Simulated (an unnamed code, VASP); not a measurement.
## KCl: VASP beside the unnamed code

The input INCAR:

```
SYSTEM = KCl
PREC = Accurate
ENCUT = 600
EDIFF = 1E-7
ISMEAR = -1
SIGMA = 0.1
LREAL = .False.
LASPH = .True.
NELM = 60
ALGO = Normal
ISIF = 3
LWAVE = .False.
LCHARG = .False.
GGA = PS
IBRION = 2
NSW = 100
EDIFFG = -0.002
```

Contents of KPOINTS:

```
Automatic mesh
0
Gamma
  14 14 14
  0 0 0
```

POSCAR

```
KCl
1.0
    0.0000000000      3.1464700000      3.1464700000
    3.1464700000      0.0000000000      3.1464700000
    3.1464700000      3.1464700000      0.0000000000
K Cl
1 1
Direct
    0.0000000000      0.0000000000      0.0000000000
    0.5000000000      0.5000000000      0.5000000000
```

Input for the unnamed code:

```yaml
crystal:
  lattice:
    - [0.0, 3.14647, 3.14647]
    - [3.14647, 0.0, 3.14647]
    - [3.14647, 3.14647, 0.0]
  atoms:
    - { symbol: K, position: [0.0, 0.0, 0.0] }
    - { symbol: Cl, position: [0.5, 0.5, 0.5] }
kpoints:
  mp_grid: { grid: [14, 14, 14] }
scf:
  occupations: { method: fermi_dirac, width: 0.1 }
hamiltonian:
  xc: pbesol
  pseudopotentials: { kind: paw }
relax:
  f_tol: 0.002
  max_steps: 80
  cell: {}
output:
  forces: true
  stress: true
```

Alike in both runs: task relaxation of cell and atoms; functional PBEsol; k mesh 14 × 14 × 14; occupations fermi-dirac, width 0.1 eV; no spin polarisation.

|  | VASP | unnamed code |
| --- | --- | --- |
| version | VASP 6.6.1 | unnamed code |
| potentials or method | VASP PAW PBE potentials, release 64 (K_sv, Cl) | PAW with the unnamed code's default frozen-core files, scalar-relativistic |
| plane-wave cutoff (eV) | 600 | 420 |
| valence electrons in the cell | 16 | 16 |

```csv
,VASP,unnamed code,unnamed code less VASP
relaxed volume (Å³/atom),30.56,30.41,-0.150
relaxed length of the cell vector where the two differ most in proportion (Å),4.421,4.414,-0.0072
```

VASP's potentials were made for PBE, not for PBEsol.

Cost of the runs:

- unnamed code: 12 s of wall time on 1 thread of an Arm Neoverse V2, started by `dft run input.yaml --threads 1 --pin off --max-ram 2560MiB --backend cpu --events-out ev --progress --plain --runs-dir out`.

Each time is that of a single run on a host shared with other jobs, which can slow it. The unnamed code's time covers its whole relaxation, of 4 steps. The unnamed code was a development build.
